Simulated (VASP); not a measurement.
# B2Pd (P6/mmm) in VASP: notebook

The runs below take B2Pd through single point, with LDA.

Everything below comes from runs of VASP 6.6.1. Logs are shortened: lines on timing, memory, paths and dates and some standing lists are left out, and cuts for length are marked.

### 1 The cell of the first run

The structure is hexagonal, space group P6/mmm (No. 191). Conventional cell: a = 2.996 Å, b = 2.996 Å, c = 3.428 Å, α = 90.00°, β = 90.00°, γ = 120.00°. Pd (site symmetry 6/mmm) has 12 B at 2.44 Å and 6 Pd at 3.00 Å within 3.2 Å. B (site symmetry -6m2) has 3 B at 1.73 Å within 2.3 Å.

### 2 Single point, LDA

The input, INCAR:

```
SYSTEM = B2Pd
PREC = Accurate
ENCUT = 500
EDIFF = 1E-6
ISMEAR = -1
SIGMA = 0.05
LREAL = .FALSE.
LASPH = .TRUE.
NELM = 120
ALGO = Normal
ISIF = 2
LWAVE = .FALSE.
LCHARG = .FALSE.
GGA = CA
NBANDS = 15
GGA_COMPAT = .FALSE.
```

The input, KPOINTS:

```
regular mesh
0
G
  16 16 12
  0 0 0
```

The input, POSCAR:

```
B2Pd
1.0
    2.9964481767      0.0000000000      0.0000000000
   -1.4982240884      2.5950002422      0.0000000000
    0.0000000000      0.0000000000      3.4282790892
Pd B
1 2
Direct
    0.0000000000      0.0000000000      0.0000000000
    0.3333333333      0.6666666667      0.5000000000
    0.6666666667      0.3333333333      0.5000000000
```

Potentials or basis: VASP PAW LDA potentials, release 64 (Pd, B).

Command:

```console
$ cat potpaw_LDA.64/Pd/POTCAR potpaw_LDA.64/B/POTCAR > POTCAR
$ mpirun -np 1 vasp_std > vasp.out
```

OUTCAR:

```text
SYSTEM = B2Pd
   PREC = Accurate
   ENCUT = 500
   EDIFF = 1E-6
   ISMEAR = -1
   LREAL = .FALSE.
   LASPH = .TRUE.
   NELM = 120
   ISIF = 2
   GGA = CA

 ion  position               nearest neighbor table
   1  0.000  0.000  0.000-   2 2.44   3 2.44   2 2.44   3 2.44   3 2.44   3 2.44   2 2.44   2 2.44
                             3 2.44   3 2.44   2 2.44   2 2.44
   2  0.333  0.667  0.500-   3 1.73   3 1.73   3 1.73   1 2.44   1 2.44   1 2.44   1 2.44   1 2.44
                             1 2.44
   3  0.667  0.333  0.500-   2 1.73   2 1.73   2 1.73   1 2.44   1 2.44   1 2.44   1 2.44   1 2.44
                             1 2.44

  LATTYP: Found a hexagonal cell.
 ALAT       =     2.9964481767
 C/A-ratio  =     1.1441142603

  Lattice vectors:

 A1 = (   2.9964481767,   0.0000000000,   0.0000000000)
 A2 = (  -1.4982240884,   2.5950002422,   0.0000000000)
 A3 = (   0.0000000000,   0.0000000000,   3.4282790892)

Analysis of symmetry for initial positions (statically):
=====================================================================
 Subroutine PRICEL returns:
 Original cell was already a primitive cell.

 Routine SETGRP: Setting up the symmetry group for a
 hexagonal supercell.

 Subroutine GETGRP returns: Found 24 space group operations
 (whereof 24 operations were pure point group operations)
 out of a pool of 24 trial point group operations.

The static configuration has the point symmetry D_6h.

Analysis of symmetry for dynamics (positions and initial velocities):
=====================================================================
 Subroutine PRICEL returns:
 Original cell was already a primitive cell.

 Routine SETGRP: Setting up the symmetry group for a
 hexagonal supercell.

 Subroutine GETGRP returns: Found 24 space group operations
 (whereof 24 operations were pure point group operations)
 out of a pool of 24 trial point group operations.

The dynamic configuration has the point symmetry D_6h.

 Subroutine INISYM returns: Found 24 space group operations
 (whereof 24 operations are pure point group operations),
 and found     1 'primitive' translations

----------------------------------------------------------------------------------------

                                     Primitive cell

  volume of cell :      26.6576

  direct lattice vectors                    reciprocal lattice vectors
     2.996448177  0.000000000  0.000000000     0.333728448  0.192678209  0.000000000
    -1.498224088  2.595000242  0.000000000     0.000000000  0.385356419  0.000000000
[... 101 lines left out ...]
   EFERMI =   0.00;   METHOD = LEGACY
   ISMEAR =    -1;   SIGMA  =   0.05  broadening in eV -4-tet -1-fermi 0-gaus
   EFERMI_NEDOS =   21; number of points for ismear=-14 and -15
   IALGO  =     38    algorithm
   IMIX   =      4    mixing-type and parameters
     AMIX     =   0.40;   BMIX     =  1.00
     AMIX_MAG =   1.60;   BMIX_MAG =  1.00
  volume/ion in A,a.u.               =       8.89        59.96
  Fermi-wavevector in a.u.,A,eV,Ry     =   1.380940  2.609598 25.946234  1.906994
  Thomas-Fermi vector in A             =   2.505770
   LORBIT       =      0    0 simple, 1 ext, 2 COOP (PROOUT), +10 PAW based schemes
   GGA     = CA    functional components
   LHFCALC =     F    Hartree Fock is set to
   AEXX    =    0.0000 exact exchange contribution
   IVDW    =     0    specifies the selected vdW correction
   LEPSILON=     F    determine dielectric tensor
   LRPA    =     F    only Hartree local field effects (RPA)
 non-spin polarized calculation
  energy-cutoff  :      500.00
  volume of cell :       26.66
 maximum number of plane-waves:       709
 NGX is ok and might be reduce to    24

 number of electron      15.9999999 magnetization

 Free energy of the ion-electron system (eV)
  ---------------------------------------------------
  ext. energy  EPLUGINS =         0.00000000
  ---------------------------------------------------
  free energy    TOTEN  =       -20.47320192 eV

  energy without entropy =      -20.46026140  energy(sigma->0) =      -20.46673166

 E-fermi :  10.0002     XC(G=0): -13.2425

 val. band max:        9.9974459842   @ k =   0.2500   0.0625   0.2500
 cond. band min:      10.0003114139   @ k =   0.3750   0.0625   0.3333
 fundamental gap:      0.0028654297
 Fermi energy:        10.0001635005

 k-point     1 :       0.0000    0.0000    0.0000
  band No.  band energies     occupation
      1      -3.7491      2.00000
      2       4.5531      2.00000
      3       5.3472      2.00000
      4       5.3472      2.00000
      5       6.4719      2.00000
      6       7.0525      2.00000
      7       7.0525      2.00000
      8      11.1636      0.00000
      9      11.1636      0.00000
     10      15.4550      0.00000
     11      15.9675      0.00000
     12      15.9675      0.00000
     13      17.8621      0.00000
     14      19.6081      0.00000
[... 401 lines left out ...]
      2       2.8960      2.00000
      3       4.1376      2.00000
      4       4.3285      2.00000
      5       6.1902      2.00000
      6       6.5288      2.00000
      7       7.7806      2.00000
      8       8.7656      2.00000
      9      12.3742      0.00000
     10      15.5121      0.00000
     11      16.0590      0.00000
     12      18.8622      0.00000
     13      20.0196      0.00000
     14      22.9750      0.00000
     15      23.8470      0.00000

 [... further k-points ...]

------------------------ aborting loop because EDIFF is reached ----------------------------------------

  FORCE on cell =-STRESS in cart. coord.  units (eV):
  Direction    XX          YY          ZZ          XY          YZ          ZX
  --------------------------------------------------------------------------------------
  -------------------------------------------------------------------------------------
  Total        0.7499400      0.7499400      0.6059953     -0.0000000      0.0000000      0.0000000
  in kB       45.0730319     45.0730319     36.4216385     -0.0000000      0.0000000      0.0000000
  external PRESSURE =      42.1892341 kB  Pullay stress =       0.0000000 kB

 VOLUME and BASIS-vectors are now :
 -----------------------------------------------------------------------------
  energy-cutoff  :      500.00
  volume of cell :       26.66
      direct lattice vectors                 reciprocal lattice vectors
     2.996448177  0.000000000  0.000000000     0.333728448  0.192678209  0.000000000
    -1.498224088  2.595000242  0.000000000     0.000000000  0.385356419  0.000000000
     0.000000000  0.000000000  3.428279089     0.000000000  0.000000000  0.291691538

 POSITION                                       TOTAL-FORCE (eV/Angst)
 -----------------------------------------------------------------------------------
      0.00000      0.00000      0.00000        -0.000000      0.000000     -0.000000
     -0.00000      1.73000      1.71414         0.000000     -0.000000     -0.000000
      1.49822      0.86500      1.71414        -0.000000      0.000000      0.000000
 -----------------------------------------------------------------------------------
    total drift:                               -0.000000      0.000000     -0.000000

  FREE ENERGIE OF THE ION-ELECTRON SYSTEM (eV)
  ---------------------------------------------------
  free  energy   TOTEN  =       -20.4732019167 eV

  energy  without entropy=      -20.4602613963  energy(sigma->0) =      -20.46673166
```

OSZICAR:

```text
N       E                     dE             d eps       ncg     rms          rms(c)
DAV:   1     0.564497596143E+02    0.56450E+02   -0.72026E+03  6300   0.964E+02
DAV:   2    -0.220634323458E+02   -0.78513E+02   -0.70685E+02  8239   0.213E+02
DAV:   3    -0.238069565356E+02   -0.17435E+01   -0.17304E+01  7581   0.319E+01
DAV:   4    -0.238165484040E+02   -0.95919E-02   -0.95909E-02  7924   0.257E+00
DAV:   5    -0.238166713428E+02   -0.12294E-03   -0.12294E-03  7644   0.280E-01    0.164E+01
DAV:   6    -0.212531623803E+02    0.25635E+01   -0.10834E+01  7462   0.398E+01    0.128E+01
DAV:   7    -0.205161630129E+02    0.73700E+00   -0.22804E+00  6881   0.200E+01    0.497E+00
DAV:   8    -0.204751906052E+02    0.40972E-01   -0.86445E-02  7595   0.251E+00    0.160E+00
DAV:   9    -0.204738144658E+02    0.13761E-02   -0.58227E-03  7854   0.594E-01    0.311E-01
DAV:  10    -0.204732097643E+02    0.60470E-03   -0.15134E-03  7525   0.315E-01    0.738E-02
DAV:  11    -0.204732015828E+02    0.81815E-05   -0.50611E-05  7368   0.585E-02    0.116E-02
DAV:  12    -0.204732019167E+02   -0.33393E-06   -0.14066E-06  7343   0.123E-02
   1 F= -.20473202E+02 E0= -.20466732E+02  d E =-.129405E-01
```

Wall time 61 s (1 thread of Intel Xeon 8481C, shared host); peak memory 0.2 GiB.

Results:

| Property | Result |
| --- | --- |
| Free energy | -20.4732 eV |
| Pressure | 4.2 GPa |
| Band gap on the k mesh | zero (bands 8 and 9 overlap by 1.49 eV) |

Caveat: the cell stands under pressure.

### 3 Single point, LDA

This run uses another cell than the first one, of 9.02 Å³/atom.

The input, INCAR:

```
SYSTEM = B2Pd
PREC     = Accurate       ! precision mode
ENCUT    = 500            ! plane-wave cutoff, eV
EDIFF    = 1E-6           ! SCF threshold, eV
ISMEAR   = -1             ! smearing method
SIGMA    = 0.05           ! smearing width, eV
LREAL    = .False.        ! projectors in reciprocal space
LASPH    = .True.         ! aspherical terms in the spheres
NELM     = 120            ! most SCF steps
ALGO     = Normal         ! electronic algorithm
ISIF     = 2              ! what is computed and relaxed
LWAVE    = .False.        ! write WAVECAR
LCHARG   = .True.         ! write CHGCAR
GGA      = CA             ! functional
LELF     = .True.         ! ELF
LVHAR    = .True.       
NBANDS   = 15             ! bands
GGA_COMPAT= .False.
```

The input, KPOINTS:

```
regular mesh
0
Gamma
  16 16 12
  0 0 0
```

The input, POSCAR:

```
B2Pd
1.0
    3.0115820101      0.0000000000      0.0000000000
   -1.5057910050      2.6081065263      0.0000000000
    0.0000000000      0.0000000000      3.4455939237
Pd B
1 2
Direct
    0.0000000000      0.0000000000      0.0000000000
    0.3333333333      0.6666666667      0.5000000000
    0.6666666667      0.3333333333      0.5000000000
```

Potentials or basis: VASP PAW LDA potentials, release 64 (Pd, B).

Command:

```console
$ cat potpaw_LDA.64/Pd/POTCAR potpaw_LDA.64/B/POTCAR > POTCAR
$ mpirun -np 1 vasp_std > vasp.out
```

Run time: 42 s. Hardware: 1 thread of Intel Xeon 8481C, shared host; peak memory 0.2 GiB.

The run converged. Its results:

* Free energy: -20.4794 eV
* Pressure: 0.5 GPa
* Band gap on the k mesh: zero (bands 8 and 9 overlap by 1.45 eV)

Stress tensor (GPa, compression positive):
```
0.40 0.00 0.00
0.00 0.40 0.00
0.00 0.00 0.60
```

Levels at points of the mesh, in eV from the Fermi level:
```csv
k point,band 4,band 5,band 6,band 7,band 8,band 9,band 10,band 11,band 12,band 13
"(0.00, 0.00, 0.00)",-4.55,-3.45,-2.89,-2.89,1.16,1.16,5.35,5.95,5.95,7.78
"(0.50, 0.00, 0.00)",-5.26,-3.28,-3.10,-1.95,-1.12,2.62,4.77,5.85,6.69,10.40
"(0.00, 0.00, 0.50)",-3.79,-3.62,-3.62,-3.26,-0.29,-0.29,7.13,8.99,8.99,10.15
"(0.50, 0.00, 0.50)",-5.71,-3.66,-2.54,-1.90,-0.14,0.91,2.26,5.45,10.28,10.57
```
